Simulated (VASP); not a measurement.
Crystal: Li.

```
CELL_PARAMETERS angstrom
3.51000 0.00000 0.00000
0.00000 3.51000 0.00000
0.00000 0.00000 3.51000
ATOMIC_POSITIONS crystal
Li 0.00000 0.00000 0.00000
Li 0.50000 0.50000 0.50000
```

| Property | Result |
| --- | --- |
| Program | VASP 6.6.1 |
| Task | relaxation of volume and atoms at fixed shape |
| Functional | PBE |
| Potentials or basis | VASP PAW PBE potentials, release 64 (Li_sv) |
| Cutoff | 600 eV |
| k mesh | 12 × 12 × 12 |
| Occupations | fermi-dirac, width 0.1 eV |
| Spin | no spin polarisation |

At the start: pressure -0.9 GPa; volume 21.62 Å³/atom.

**Question.** Where does the relaxation end?

**Answer.** Over 3 steps the energy falls by 4.5 meV/atom and the volume is 20.15 Å³/atom (-6.8 %); space group Im-3m (No. 229, to 0.1 Å) before and after.

The path:
```
step  energy change (eV)  largest force (eV/Å)  pressure (GPa)  volume (Å³)
   1              0.0000                0.0000           -0.89        43.24
   2             -0.0037                0.0000           -0.70        42.50
   3             -0.0091                0.0000           -0.06        40.31
```

Final structure:
```
Li
1.0
     3.42868    0.00000    0.00000
     0.00000    3.42868    0.00000
     0.00000    0.00000    3.42868
Li
2
Cartesian
  0.0000 0.0000 0.0000
  1.7143 1.7143 1.7143
```

Caveat: the cutoff is under 1.25 times the usual one of these potentials, so pressure, stress and relaxed cells hold a basis-set (Pulay) error.

Time and hardware: the PBE cell relaxation behind this (2 atoms in its input) took 85 s of wall time on one MPI rank of Intel Xeon (Emerald Rapids). Command: `mpirun -np 1 vasp_std > vasp.out`. The host was shared with other jobs, which can slow a run.
